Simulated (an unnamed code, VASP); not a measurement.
**One calculation of SnSe2, two programs**

```
Sn Se
1.0
     3.72014    0.00000    0.00000
    -1.86007    3.22173    0.00000
     0.00000    0.00000   30.06503
Sn Se
1 2
Direct
  0.00000 0.00000 0.29935
  0.33333 0.66667 0.35289
  0.66667 0.33333 0.24582
```

Change from the starting cell: hydrostatic strain -3.0%.

Alike in both runs: task single point; functional PBE; k mesh 12 × 12 × 1; occupations fermi-dirac, width 0.02 eV; no spin polarisation.

|  | VASP | unnamed code |
| --- | --- | --- |
| version | VASP 6.6.1 | unnamed code |
| potentials or method | VASP PAW PBE potentials, release 64 (Sn_d, Se) | plane waves, PAW |
| plane-wave cutoff (eV) | 520 | 420 |
| valence electrons in the cell | 26 | 46 |

VASP gave:

- rms of the force components (eV/Å): 0.171

Estimate the unnamed code's values.

rms of the force components (eV/Å): 0.163.

Atom by atom the forces differ by 0.008 eV/Å (rms over components). VASP's potentials hold 26 valence electrons a cell and the unnamed code's 46, so a difference there can come from the potentials and not from the codes. The unnamed code's warnings: xc potential rough in thin density.

Cost of the runs:

|  | VASP | unnamed code |
| --- | --- | --- |
| wall time | not given | 2.7 s |
| run on | 1 core | 4 threads |
| processor | Intel Xeon 6975P-C (Granite Rapids) | Intel Xeon 6975P-C (Granite Rapids) |
| launch command | `mpirun -np 1 vasp_std > vasp.out` | `dft run input.yaml --threads 4 --pin off --max-ram 5529MiB --backend cpu --events-out ev --progress --plain --runs-dir out` |

Each time is that of a single run on a host shared with other jobs, which can slow it. A time includes anything else that the run computed. The unnamed code was a development build.
